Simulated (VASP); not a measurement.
Here is a VASP 6.6.1 calculation.

INCAR

```
SYSTEM = B15N16
  PREC = Accurate
  ENCUT = 520
  EDIFF = 1E-6
  ISMEAR = -1
  SIGMA = 0.01
  LREAL = Auto
  LASPH = .True.
  NELM = 200
  ALGO = Normal
  ISIF = 2
  LWAVE = .False.
  LCHARG = .True.
  ISPIN = 2
  MAGMOM = 0 0 0 0 0 0 0 0 0 0 0 0 0 0 0 0.12 0.12 0.02 0.02 0.12 0.02 0.02 0.02 0.02 0.02 0.02 0.02 0.02 0.02 0.02 0.12
  LORBIT = 11
  NUPDOWN = 1.0
  GGA = PE
  LELF = .True.
  LVHAR = .True.
  NELECT = 127.0
  NBANDS = 88
  GGA_COMPAT = .False.
```

KPOINTS

```
Automatic mesh
0
Gamma
  2 2 2
  0.5 0.5 0.5
```

POSCAR

```
B15N16
1.0
   -3.6241103800      3.6241103800     -3.6241103800
    3.6241103800      3.6241103800      3.6241103800
    3.6241103800     -3.6241103800     -3.6241103800
B N
15 16
Direct
    0.2434309800      0.2423897400      0.4963210800
   -0.0011231700      0.2490825300      0.7558494000
   -0.0006619200      0.4982964300      0.4994076700
   -0.0001555100      0.7552614600      0.2506672400
    0.2501283300     -0.0021653300      0.7558003100
    0.2424609900      0.4926756900      0.2430017900
    0.2521597500      0.7541933100     -0.0005882300
    0.4993422300     -0.0016796800      0.4994239800
    0.4936926600      0.2414363200      0.2430156900
    0.4993725800      0.4983470100     -0.0005561300
    0.5050579100      0.7475667200      0.7481773100
    0.7562959700     -0.0011872100      0.2506704500
    0.7552844700      0.2511299200     -0.0005699900
    0.7485867300      0.5039609100      0.7481636500
    0.7465596300      0.7455310800      0.5025095200
    0.0009601600     -0.0000773600      0.2746554100
   -0.0021866900      0.2720018200     -0.0005595200
   -0.0005642100      0.5009652600      0.7475622300
   -0.0007501300      0.7463876400      0.5019736100
    0.2730643600     -0.0032782000     -0.0006191300
    0.2513935200      0.2503644300      0.7549972500
    0.2448546100      0.4956209200      0.4968278900
    0.2512869700      0.7528507200      0.2512756900
    0.5020502000     -0.0015866600      0.7475927300
    0.4966506900      0.2437807300      0.4968393000
    0.4958332200      0.4948186200      0.2438529000
    0.5029319200      0.7463242000     -0.0005613000
    0.7474366700     -0.0017680000      0.5020046400
    0.7538498600      0.2502158900      0.2512336400
    0.7473507800      0.5018847400     -0.0005534400
    0.7257340100      0.7246643700      0.7241571100
```

Potentials or basis: VASP PAW PBE potentials, release 64 (B, N).

Command:

```bash
$ cat potpaw_PBE.64/B/POTCAR potpaw_PBE.64/N/POTCAR > POTCAR
$ mpirun -np 1 vasp_std > vasp.out
```

(1) Predict the largest force.

## Answers

(1) 0.238 eV/Å.

Caveat: the k points lie up to 0.61 Å⁻¹ apart; the cell carries a net charge on a neutralising background, which shifts energy and pressure; the total moment is fixed, so each spin has its own Fermi level.

Cost: the PBE single point behind this (31 atoms in its input) took 3.4 min of wall time on one MPI rank of Intel Xeon 6975P-C (Granite Rapids). The host was shared with other jobs.
